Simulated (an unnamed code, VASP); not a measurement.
**In2Te2O: VASP beside the unnamed code**

```xyz
5
Lattice="-2.1679 2.1679 6.8344 2.1679 -2.1679 6.8344 2.1679 2.1679 -6.8344" Properties=species:S:1:pos:R:3 pbc="T T T"
In    0.0000    0.0000    4.7575
In    0.0000    0.0000    8.9113
Te    0.0000    0.0000   11.9056
Te    0.0000    0.0000    1.7632
O     0.0000    0.0000    0.0000
```

Change from the starting cell: species swapped into the Rb2NiO2 type (I4/mmm, No. 139).

Alike in both runs: task relaxation of cell and atoms; functional PBE; k mesh 6 × 6 × 6; occupations gaussian, width 0.1 eV; no spin polarisation.

|  | VASP | unnamed code |
| --- | --- | --- |
| version | VASP 6.6.1 | unnamed code |
| potentials or method | VASP PAW PBE potentials, release 64 (In_d, Te, O) | scalar-relativistic, plane waves, PAW |
| plane-wave cutoff (eV) | 600 | 420 |
| valence electrons in the cell | 44 | 64 |

The unnamed code gave:

```
gap on the k mesh at the Fermi level, each at its own relaxed structure (eV)  : none
relaxed volume (Å³/atom)                                                      : 29.74
relaxed length of the cell vector where the two differ most in proportion (Å) : 8.824
```

**Question.** What did VASP give for the same quantities?

**Answer.** gap on the k mesh at the Fermi level, each at its own relaxed structure (eV): none; relaxed volume (Å³/atom): 29.71; relaxed length of the cell vector where the two differ most in proportion (Å): 8.809.

A gap of «none» marks a metal or a gap that the smearing closes. VASP's potentials hold 44 valence electrons a cell and the unnamed code's 64, so a difference there can come from the potentials and not from the codes.

Spin-orbit coupling is off throughout. Noted on VASP's run: the volume moved by over 15 %.

Time and hardware:

|  | VASP | unnamed code |
| --- | --- | --- |
| wall time | not given | 238 s |
| run on | 1 core | 1 thread |
| processor | Intel Xeon Platinum 8259CL (Skylake/Cascade Lake) | AMD EPYC (Zen 3) |
| launch command | `mpirun -np 1 vasp_std > vasp.out` | `dft run input.yaml --threads 1 --pin off --max-ram 2560MiB --backend cpu --events-out ev --progress --plain --runs-dir out` |

Each run was timed once on a shared host, so it is rough. The unnamed code's time covers its whole relaxation, of 12 steps. The unnamed code was a development build. These times show the scale of the cost.
